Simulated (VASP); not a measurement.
# MgO (Fm-3m) in VASP: single point with r2SCAN

Aim: the single point of MgO with r2SCAN.

Everything below comes from runs of VASP 6.6.1. Logs are shortened: lines on timing, memory, paths and dates and some standing lists are left out, and cuts for length are marked.

## Step 1: The cell of the first run

Symmetry: Fm-3m, No. 225, cubic system. The conventional cell has a = 4.252 Å, b = 4.252 Å, c = 4.252 Å, α = 90.00°, β = 90.00°, γ = 90.00°. Mg (site symmetry m-3m) has 6 O at 2.13 Å within 2.8 Å. O (site symmetry m-3m) has 6 Mg at 2.13 Å within 2.8 Å.

## Step 2: Single point, r2SCAN

Contents of POSCAR:

```
MgO
1.0
    0.0000000000      2.1257550000      2.1257550000
    2.1257550000      0.0000000000      2.1257550000
    2.1257550000      2.1257550000      0.0000000000
Mg O
1 1
Direct
    0.0000000000      0.0000000000      0.0000000000
    0.5000000000      0.5000000000      0.5000000000
```

Contents of INCAR.step1:

```
PREC     = Accurate       # precision mode
ENCUT    = 660            # plane-wave cutoff, eV
ISMEAR   = -1             # smearing method
SIGMA    = 0.1            # smearing width, eV
LREAL    = False          # projectors in reciprocal space
LASPH    = True           # aspherical terms in the spheres
NELM     = 120            # most SCF steps
NBANDS   = 11             # bands
GGA      = PE             # functional
ALGO     = Normal         # electronic algorithm
EDIFF    = 1E-5           # SCF threshold, eV
LWAVE    = True           # write WAVECAR
LCHARG   = False          # write CHGCAR
GGA_COMPAT= False
```

Contents of INCAR.step2:

```
PREC     = Accurate       # precision mode
ENCUT    = 660            # plane-wave cutoff, eV
EDIFF    = 1E-6           # SCF threshold, eV
ISMEAR   = -1             # smearing method
SIGMA    = 0.1            # smearing width, eV
LREAL    = False          # projectors in reciprocal space
LASPH    = True           # aspherical terms in the spheres
NELM     = 120            # most SCF steps
ALGO     = Normal         # electronic algorithm
ISIF     = 2              # what is computed and relaxed
LWAVE    = False          # write WAVECAR
LCHARG   = False          # write CHGCAR
METAGGA  = R2SCAN         # meta-GGA
LMIXTAU  = True         
NBANDS   = 11             # bands
ISTART   = 1            
GGA_COMPAT= False
```

Contents of KPOINTS:

```
Automatic mesh
0
Gamma
  10 10 10
```

Potentials or basis: VASP PAW PBE potentials, release 64 (Mg, O).

Run with:

```sh
$ cat potpaw_PBE.64/Mg/POTCAR potpaw_PBE.64/O/POTCAR > POTCAR
$ cp INCAR.step1 INCAR
$ mpirun -np 1 vasp_std > vasp.out
$ cp INCAR.step2 INCAR
$ mpirun -np 1 vasp_std > vasp.out
```

OUTCAR:

```text
PREC = Accurate
   ENCUT = 660
   EDIFF = 1E-6
   ISMEAR = -1
   LREAL = False
   LASPH = True
   NELM = 120
   ISIF = 2
   METAGGA = R2SCAN
   ISTART = 1

 ion  position               nearest neighbor table
   1  0.000  0.000  0.000-   2 2.13   2 2.13   2 2.13   2 2.13   2 2.13   2 2.13
   2  0.500  0.500  0.500-   1 2.13   1 2.13   1 2.13   1 2.13   1 2.13   1 2.13

  LATTYP: Found a face centered cubic cell.
 ALAT       =     4.2515100000

  Lattice vectors:

 A1 = (   0.0000000000,   2.1257550000,   2.1257550000)
 A2 = (   2.1257550000,   0.0000000000,   2.1257550000)
 A3 = (   2.1257550000,   2.1257550000,   0.0000000000)

Analysis of symmetry for initial positions (statically):
=====================================================================
 Subroutine PRICEL returns:
 Original cell was already a primitive cell.

 Routine SETGRP: Setting up the symmetry group for a
 face centered cubic supercell.

 Subroutine GETGRP returns: Found 48 space group operations
 (whereof 48 operations were pure point group operations)
 out of a pool of 48 trial point group operations.

The static configuration has the point symmetry O_h .

Analysis of symmetry for dynamics (positions and initial velocities):
=====================================================================
 Subroutine PRICEL returns:
 Original cell was already a primitive cell.

 Routine SETGRP: Setting up the symmetry group for a
 face centered cubic supercell.

 Subroutine GETGRP returns: Found 48 space group operations
 (whereof 48 operations were pure point group operations)
 out of a pool of 48 trial point group operations.

The dynamic configuration has the point symmetry O_h .

 Subroutine INISYM returns: Found 48 space group operations
 (whereof 48 operations are pure point group operations),
 and found     1 'primitive' translations

----------------------------------------------------------------------------------------

                                     Primitive cell

  volume of cell :      19.2119

  direct lattice vectors                    reciprocal lattice vectors
     0.000000000  2.125755000  2.125755000    -0.235210549  0.235210549  0.235210549
     2.125755000  0.000000000  2.125755000     0.235210549 -0.235210549  0.235210549
     2.125755000  2.125755000  0.000000000     0.235210549  0.235210549 -0.235210549

  length of vectors
     3.006271551  3.006271551  3.006271551     0.407396621  0.407396621  0.407396621
[... 87 lines left out ...]
   ISIF   =      2    stress and relaxation
   ISYM   =      2    0-nonsym 1-usesym 2-fastsym
   POTIM  = 0.5000    time-step for ionic-motion
   TEBEG  =    0.0;   TEEND  =   0.0 temperature during run
   PSTRESS=    0.0 pullay stress
   NELECT =       8.0000    total number of electrons
   NUPDOWN=      -1.0000    fix difference up-down
   EMIN   =  10.00;   EMAX   =-10.00  energy-range for DOS
   EFERMI =   0.00;   METHOD = LEGACY
   ISMEAR =    -1;   SIGMA  =   0.10  broadening in eV -4-tet -1-fermi 0-gaus
   EFERMI_NEDOS =   21; number of points for ismear=-14 and -15
   IALGO  =     38    algorithm
   IMIX   =      4    mixing-type and parameters
     AMIX     =   0.40;   BMIX     =  1.00
     AMIX_MAG =   1.60;   BMIX_MAG =  1.00
  volume/ion in A,a.u.               =       9.61        64.82
  Fermi-wavevector in a.u.,A,eV,Ry     =   1.222498  2.310187 20.333937  1.494502
  Thomas-Fermi vector in A             =   2.357643
   LORBIT       =      0    0 simple, 1 ext, 2 COOP (PROOUT), +10 PAW based schemes
   METAGGA = R2SCAN    functional components
   LHFCALC =     F    Hartree Fock is set to
   AEXX    =    0.0000 exact exchange contribution
   IVDW    =     0    specifies the selected vdW correction
   LEPSILON=     F    determine dielectric tensor
   LRPA    =     F    only Hartree local field effects (RPA)
 non-spin polarized calculation
  energy-cutoff  :      660.00
  volume of cell :       19.21
 maximum number of plane-waves:       754
 NGX is ok and might be reduce to    28

 number of electron       8.0000000 magnetization

 Free energy of the ion-electron system (eV)
  ---------------------------------------------------
  ext. energy  EPLUGINS =         0.00000000
  ---------------------------------------------------
  free energy    TOTEN  =       -16.15290244 eV

  energy without entropy =      -16.15290244  energy(sigma->0) =      -16.15290244

 E-fermi :   4.6404     XC(G=0): -11.4493

 val. band max:        2.5711843414   @ k =   0.0000   0.0000   0.0000
 cond. band min:       7.9010844310   @ k =   0.0000   0.0000   0.0000
 fundamental gap:      5.3299000896
 Fermi energy:         4.6404340903

 k-point     1 :       0.0000    0.0000    0.0000
  band No.  band energies     occupation
      1     -15.4870      2.00000
      2       2.5712      2.00000
      3       2.5712      2.00000
      4       2.5712      2.00000
      5       7.9011      0.00000
      6      19.2444      0.00000
      7      19.2444      0.00000
      8      19.2444      0.00000
      9      23.3113      0.00000
     10      25.0484      0.00000
     11      25.0484      0.00000
[... 309 lines left out ...]
 k-point    24 :       0.4000    0.3000    0.0000
  band No.  band energies     occupation
      1     -14.3444      2.00000
      2      -0.9124      2.00000
      3       1.2934      2.00000
      4       1.5001      2.00000
      5      12.8768      0.00000
      6      13.6098      0.00000
      7      17.0379      0.00000
      8      21.6657      0.00000
      9      21.8812      0.00000
     10      28.5031      0.00000
     11      30.4654      0.00000

 [... further k-points ...]

------------------------ aborting loop because EDIFF is reached ----------------------------------------

  FORCE on cell =-STRESS in cart. coord.  units (eV):
  Direction    XX          YY          ZZ          XY          YZ          ZX
  --------------------------------------------------------------------------------------
  -------------------------------------------------------------------------------------
  Total       -0.7929227     -0.7929227     -0.7929227     -0.0000000      0.0000000     -0.0000000
  in kB      -66.1259287    -66.1259287    -66.1259287     -0.0000000      0.0000000     -0.0000000
  external PRESSURE =     -66.1259287 kB  Pullay stress =       0.0000000 kB

 VOLUME and BASIS-vectors are now :
 -----------------------------------------------------------------------------
  energy-cutoff  :      660.00
  volume of cell :       19.21
      direct lattice vectors                 reciprocal lattice vectors
     0.000000000  2.125755000  2.125755000    -0.235210549  0.235210549  0.235210549
     2.125755000  0.000000000  2.125755000     0.235210549 -0.235210549  0.235210549
     2.125755000  2.125755000  0.000000000     0.235210549  0.235210549 -0.235210549

 POSITION                                       TOTAL-FORCE (eV/Angst)
 -----------------------------------------------------------------------------------
      0.00000      0.00000      0.00000        -0.000000      0.000000      0.000000
      2.12575      2.12575      2.12575         0.000000     -0.000000     -0.000000
 -----------------------------------------------------------------------------------
    total drift:                                0.000000      0.000000      0.000000

  FREE ENERGIE OF THE ION-ELECTRON SYSTEM (eV)
  ---------------------------------------------------
  free  energy   TOTEN  =       -16.1529024352 eV

  energy  without entropy=      -16.1529024351  energy(sigma->0) =      -16.15290244
```

OUTCAR.step1:

```text
PREC = Accurate
   ENCUT = 660
   ISMEAR = -1
   LREAL = False
   LASPH = True
[... 557 lines left out ...]
      0.00000      0.00000      0.00000         0.000000     -0.000000     -0.000000
      2.12575      2.12575      2.12575        -0.000000      0.000000      0.000000
 -----------------------------------------------------------------------------------
    total drift:                                0.000000      0.000000      0.000000

  FREE ENERGIE OF THE ION-ELECTRON SYSTEM (eV)
  ---------------------------------------------------
  free  energy   TOTEN  =       -11.9172761013 eV

  energy  without entropy=      -11.9172761013  energy(sigma->0) =      -11.91727610
```

OSZICAR.step1:

```text
N       E                     dE             d eps       ncg     rms          rms(c)
DAV:   1     0.205815455828E+02    0.20582E+02   -0.50619E+03  1122   0.779E+02
DAV:   2    -0.126312745663E+02   -0.33213E+02   -0.32144E+02  1168   0.151E+02
DAV:   3    -0.134694600298E+02   -0.83819E+00   -0.83733E+00  1246   0.215E+01
DAV:   4    -0.134714638400E+02   -0.20038E-02   -0.20038E-02  1121   0.119E+00
DAV:   5    -0.134714704491E+02   -0.66091E-05   -0.66090E-05  1211   0.676E-02    0.719E+00
DAV:   6    -0.119379995913E+02    0.15335E+01   -0.89534E+00  1073   0.164E+01    0.227E+00
DAV:   7    -0.119234920985E+02    0.14507E-01   -0.62167E-02  1127   0.223E+00    0.135E+00
DAV:   8    -0.119177584719E+02    0.57336E-02   -0.30971E-02  1082   0.199E+00    0.256E-01
DAV:   9    -0.119173270070E+02    0.43146E-03   -0.61246E-04  1172   0.175E-01    0.147E-01
DAV:  10    -0.119172752620E+02    0.51745E-04   -0.60107E-04  1136   0.184E-01    0.865E-03
DAV:  11    -0.119172761013E+02   -0.83930E-06   -0.30458E-06   640   0.152E-02
   1 F= -.11917276E+02 E0= -.11917276E+02  d E =-.750547E-10
```

Run time: 1.9 min. Hardware: 1 thread of Intel Xeon 8481C, shared host; peak memory 0.17 GiB.

What came out:

* Free energy: -16.1529 eV
* Pressure: -6.6 GPa
* Band gap on the k mesh: 5.33 eV

Caveat: the cell stands under tension; the PAW data sets were made with another functional, which shifts forces and pressure a little.
